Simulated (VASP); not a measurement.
# Na (Im-3m) in VASP: single point with PBEsol

Aim: the single point of Na with PBEsol.

Everything below comes from runs of VASP 6.6.1. Logs are shortened: lines on timing, memory, paths and dates and some standing lists are left out, and cuts for length are marked.

### Step 1. The cell of the first run

The structure is cubic, space group Im-3m (No. 229). Conventional cell: a = 4.171 Å, b = 4.171 Å, c = 4.171 Å, α = 90.00°, β = 90.00°, γ = 90.00°. Within 4.7 Å of Na (site symmetry m-3m) lie 14 Na at 3.61 to 4.17 Å.

### Step 2. Single point, PBEsol

The input, INCAR:

```
PREC = Accurate ; ENCUT = 500
EDIFF = 1E-6 ; ISMEAR = 0
SIGMA = 0.1 ; LREAL = F
LASPH = T ; NELM = 120
ALGO = Normal ; ISIF = 2
LWAVE = F ; LCHARG = F
GGA = PS ; NBANDS = 10
GGA_COMPAT = F
```

The input, KPOINTS:

```
Automatic mesh
0
Gamma
  22 22 22
```

The input, POSCAR:

```
Na
1.0
   -2.0857316384      2.0857316384      2.0857316384
    2.0857316384     -2.0857316384      2.0857316384
    2.0857316384      2.0857316384     -2.0857316384
Na
1
Direct
    0.0000000000      0.0000000000      0.0000000000
```

Potentials or basis: VASP PAW PBE potentials, release 64 (Na_pv).

Started as:

```sh
$ cat potpaw_PBE.64/Na_pv/POTCAR > POTCAR
$ mpirun -np 1 vasp_std > vasp.out
```

OUTCAR:

```text
PREC = Accurate
   ENCUT = 500
   EDIFF = 1E-6
   ISMEAR = 0
   LREAL = F
   LASPH = T
   NELM = 120
   ISIF = 2
   GGA = PS

 ion  position               nearest neighbor table
   1  0.000  0.000  0.000-

  LATTYP: Found a body centered cubic cell.
 ALAT       =     4.1714632768

  Lattice vectors:

 A1 = (  -2.0857316384,   2.0857316384,   2.0857316384)
 A2 = (   2.0857316384,  -2.0857316384,   2.0857316384)
 A3 = (   2.0857316384,   2.0857316384,  -2.0857316384)

Analysis of symmetry for initial positions (statically):
=====================================================================
 Subroutine PRICEL returns:
 Original cell was already a primitive cell.

 Routine SETGRP: Setting up the symmetry group for a
 body centered cubic supercell.

 Subroutine GETGRP returns: Found 48 space group operations
 (whereof 48 operations were pure point group operations)
 out of a pool of 48 trial point group operations.

The static configuration has the point symmetry O_h .

Analysis of symmetry for dynamics (positions and initial velocities):
=====================================================================
 Subroutine PRICEL returns:
 Original cell was already a primitive cell.

 Routine SETGRP: Setting up the symmetry group for a
 body centered cubic supercell.

 Subroutine GETGRP returns: Found 48 space group operations
 (whereof 48 operations were pure point group operations)
 out of a pool of 48 trial point group operations.

The dynamic configuration has the point symmetry O_h .

 Subroutine INISYM returns: Found 48 space group operations
 (whereof 48 operations are pure point group operations),
 and found     1 'primitive' translations

----------------------------------------------------------------------------------------

                                     Primitive cell

  volume of cell :      36.2940

  direct lattice vectors                    reciprocal lattice vectors
    -2.085731638  2.085731638  2.085731638     0.000000000  0.239724033  0.239724033
     2.085731638 -2.085731638  2.085731638     0.239724033  0.000000000  0.239724033
     2.085731638  2.085731638 -2.085731638     0.239724033  0.239724033  0.000000000

  length of vectors
     3.612593169  3.612593169  3.612593169     0.339020979  0.339020979  0.339020979

  position of ions in fractional coordinates (direct lattice)
     0.000000000  0.000000000  0.000000000

  ion indices of the primitive-cell ions
   primitive index   ion index
                 1           1

----------------------------------------------------------------------------------------

 KPOINTS: Automatic mesh

Automatic generation of k-mesh.
 Grid dimensions read from file:
 generate k-points for:   22   22   22

 Generating k-lattice:

  Cartesian coordinates                     Fractional coordinates (reciprocal lattice)
     0.000000000  0.010896547  0.010896547     0.045454545  0.000000000  0.000000000
     0.010896547  0.000000000  0.010896547     0.000000000  0.045454545  0.000000000
     0.010896547  0.010896547  0.000000000     0.000000000  0.000000000  0.045454545

  Length of vectors
     0.015410044  0.015410044  0.015410044

  Shift w.r.t. Gamma in fractional coordinates (k-lattice)
     0.000000000  0.000000000  0.000000000

 Subroutine IBZKPT returns following result:
 ===========================================

 Found    328 irreducible k-points:

 Following reciprocal coordinates:
            Coordinates               Weight
  0.000000  0.000000  0.000000      1.000000
  0.045455  0.000000  0.000000     12.000000
  0.090909  0.000000  0.000000     12.000000
  0.136364  0.000000  0.000000     12.000000
  0.181818  0.000000  0.000000     12.000000
  0.227273  0.000000  0.000000     12.000000
[... 16 lines left out ...]
  0.090909  0.090909  0.000000     24.000000
  0.136364  0.090909  0.000000     48.000000
 [... further k-points ...]
   k-points           NKPTS =    328   k-points in BZ     NKDIM =    328   number of bands    NBANDS=     10
   number of dos      NEDOS =    301   number of ions     NIONS =      1
   total plane-waves  NPLWV =  21952
   dimension x,y,z NGX =    28 NGY =   28 NGZ =   28
   dimension x,y,z NGXF=    56 NGYF=   56 NGZF=   56
   ions per type =               1
   NGX,Y,Z   is equivalent  to a cutoff of  12.89, 12.89, 12.89 a.u.
   NGXF,Y,Z  is equivalent  to a cutoff of  25.77, 25.77, 25.77 a.u.
 SYSTEM =  unknown system
   PREC   = accura    normal or accurate (medium, high low for compatibility)
   ISTART =      0    job   : 0-new  1-cont  2-samecut
   ICHARG =      2    charge: 1-file 2-atom 10-const
   ISPIN  =      1    spin polarized calculation?
   LNONCOLLINEAR =      F non collinear calculations
   LSORBIT =      F    spin-orbit coupling
   LASPH  =      T    aspherical Exc in radial PAW
   ENCUT  =  500.0 eV  36.75 Ry    6.06 a.u.   6.59  6.59  6.59*2*pi/ulx,y,z
   NELM   =    120;   NELMIN=  2; NELMDL= -5     # of ELM steps
   EDIFF  = 0.1E-05   stopping-criterion for ELM
   LREAL  =      F    real-space projection
   EDIFFG = 0.1E-04   stopping-criterion for IOM
   NSW    =      0    number of steps for IOM
   IBRION =     -1    ionic relax: 0-MD 1-quasi-New 2-CG
   NFREE  =      0    steps in history (QN), initial steepest desc. (CG)
   ISIF   =      2    stress and relaxation
   ISYM   =      2    0-nonsym 1-usesym 2-fastsym
   POTIM  = 0.5000    time-step for ionic-motion
   TEBEG  =    0.0;   TEEND  =   0.0 temperature during run
   PSTRESS=    0.0 pullay stress
   NELECT =       7.0000    total number of electrons
   NUPDOWN=      -1.0000    fix difference up-down
   EMIN   =  10.00;   EMAX   =-10.00  energy-range for DOS
   EFERMI =   0.00;   METHOD = LEGACY
   ISMEAR =     0;   SIGMA  =   0.10  broadening in eV -4-tet -1-fermi 0-gaus
   EFERMI_NEDOS =   21; number of points for ismear=-14 and -15
   IALGO  =     38    algorithm
   IMIX   =      4    mixing-type and parameters
     AMIX     =   0.40;   BMIX     =  1.00
     AMIX_MAG =   1.60;   BMIX_MAG =  1.00
  volume/ion in A,a.u.               =      36.29       244.92
  Fermi-wavevector in a.u.,A,eV,Ry     =   0.945865  1.787425 12.172592  0.894660
  Thomas-Fermi vector in A             =   2.073807
   LORBIT       =      0    0 simple, 1 ext, 2 COOP (PROOUT), +10 PAW based schemes
   GGA     = PS    functional components
   LHFCALC =     F    Hartree Fock is set to
   AEXX    =    0.0000 exact exchange contribution
   IVDW    =     0    specifies the selected vdW correction
   LEPSILON=     F    determine dielectric tensor
   LRPA    =     F    only Hartree local field effects (RPA)
 non-spin polarized calculation
 Gauss-broadening in eV      SIGMA  =   0.10
  energy-cutoff  :      500.00
  volume of cell :       36.29
 maximum number of plane-waves:       947
   NGX = 13   NGY = 13   NGZ = 13

 number of electron       6.9999995 magnetization

 Free energy of the ion-electron system (eV)
  ---------------------------------------------------
  ext. energy  EPLUGINS =         0.00000000
  ---------------------------------------------------
  free energy    TOTEN  =        -1.40086087 eV

  energy without entropy =       -1.39877681  energy(sigma->0) =       -1.39981884

 E-fermi :   0.3684     XC(G=0):  -6.5574

 val. band max:        0.3671408761   @ k =   0.3182   0.1818   0.0000
 cond. band min:       0.3697676236   @ k =  -0.3636   0.4091   0.1818
 fundamental gap:      0.0026267476
 Fermi energy:         0.3683926274

 k-point     1 :       0.0000    0.0000    0.0000
  band No.  band energies     occupation
      1     -24.4025      2.00000
      2     -24.4025      2.00000
      3     -24.4025      2.00000
      4      -2.9567      2.00000
      5      12.2361      0.00000
      6      12.2362      0.00000
      7      12.2362      0.00000
      8      13.2537      0.00000
      9      13.2537      0.00000
     10      13.8048      0.00000

 k-point     2 :       0.0455    0.0000    0.0000
  band No.  band energies     occupation
      1     -24.4033      2.00000
      2     -24.4028      2.00000
      3     -24.4025      2.00000
      4      -2.9197      2.00000
      5      11.6736      0.00000
      6      11.9466      0.00000
      7      12.0799      0.00000
      8      12.8365      0.00000
      9      12.8459      0.00000
     10      14.0549      0.00000

 k-point     3 :       0.0909    0.0000    0.0000
  band No.  band energies     occupation
      1     -24.4057      2.00000
      2     -24.4036      2.00000
      3     -24.4025      2.00000
      4      -2.8089      2.00000
      5      10.5200      0.00000
      6      11.4082      0.00000
      7      11.7330      0.00000
      8      12.2805      0.00000
      9      12.6604      0.00000
     10      14.2037      0.00000

 k-point     4 :       0.1364    0.0000    0.0000
  band No.  band energies     occupation
      1     -24.4093      2.00000
      2     -24.4048      2.00000
      3     -24.4025      2.00000
      4      -2.6248      2.00000
      5       9.3114      0.00000
      6      10.8592      0.00000
      7      11.3411      0.00000
      8      11.7538      0.00000
      9      12.4763      0.00000
     10      14.2855      0.00000
[... 222 lines left out ...]
 k-point    22 :       0.4545    0.0455    0.0000
  band No.  band energies     occupation
      1     -24.4410      2.00000
      2     -24.4158      2.00000
      3     -24.4028      2.00000
      4       0.9463      0.00000
      5       1.8547      0.00000
      6       8.2032      0.00000
      7       9.4890      0.00000
      8      10.0419      0.00000
      9      11.3618      0.00000
     10      16.3734      0.00000

 k-point    23 :       0.0909    0.0909    0.0000
  band No.  band energies     occupation
      1     -24.4114      2.00000
      2     -24.4047      2.00000
      3     -24.4033      2.00000
      4      -2.5147      2.00000
      5       9.1716      0.00000
      6       9.6497      0.00000
      7      11.0622      0.00000
      8      12.1177      0.00000
      9      12.8391      0.00000
     10      14.3209      0.00000

 k-point    24 :       0.1364    0.0909    0.0000
  band No.  band energies     occupation
      1     -24.4157      2.00000
      2     -24.4061      2.00000
      3     -24.4035      2.00000
      4      -2.2587      2.00000
      5       8.1473      0.00000
      6       9.0337      0.00000
      7      10.6549      0.00000
      8      11.8890      0.00000
      9      12.8471      0.00000
     10      14.0917      0.00000

 [... further k-points ...]
[... 5 lines left out ...]
  --------------------------------------------------------------------------------------
  -------------------------------------------------------------------------------------
  Total       -0.0096249     -0.0096249     -0.0096249      0.0000000      0.0000000      0.0000000
  in kB       -0.4248862     -0.4248862     -0.4248862      0.0000000      0.0000000      0.0000000
  external PRESSURE =      -0.4248862 kB  Pullay stress =       0.0000000 kB

 VOLUME and BASIS-vectors are now :
 -----------------------------------------------------------------------------
  energy-cutoff  :      500.00
  volume of cell :       36.29
      direct lattice vectors                 reciprocal lattice vectors
    -2.085731638  2.085731638  2.085731638     0.000000000  0.239724033  0.239724033
     2.085731638 -2.085731638  2.085731638     0.239724033  0.000000000  0.239724033
     2.085731638  2.085731638 -2.085731638     0.239724033  0.239724033  0.000000000

 POSITION                                       TOTAL-FORCE (eV/Angst)
 -----------------------------------------------------------------------------------
      0.00000      0.00000      0.00000         0.000000     -0.000000      0.000000
 -----------------------------------------------------------------------------------
    total drift:                               -0.000000     -0.000000     -0.000000

  FREE ENERGIE OF THE ION-ELECTRON SYSTEM (eV)
  ---------------------------------------------------
  free  energy   TOTEN  =        -1.4008608730 eV

  energy  without entropy=       -1.3987768138  energy(sigma->0) =       -1.39981884
```

Wall time 67 s (1 thread of Intel Xeon (Emerald Rapids), shared host); peak memory 0.21 GiB.

Results:

- Free energy: -1.4009 eV
- Pressure: 0.0 GPa
- Band gap on the k mesh: zero (an odd number of electrons rules out a gap without spin polarisation)

Levels at points of the mesh, in eV from the Fermi level:
```
           k point  band 1  band 2  band 3  band 4  band 5  band 6  band 7  band 8
(0.00, 0.00, 0.00)  -24.77  -24.77  -24.77   -3.33   11.87   11.87   11.87   12.89
(0.50, 0.00, 0.00)  -24.81  -24.78  -24.77    0.75    1.25    8.29    9.30    9.38
(0.50, 0.50, 0.50)  -24.80  -24.80  -24.80    4.55    4.55    4.96    4.96    4.96
```

Caveat: the PAW data sets were made with another functional, which shifts forces and pressure a little.
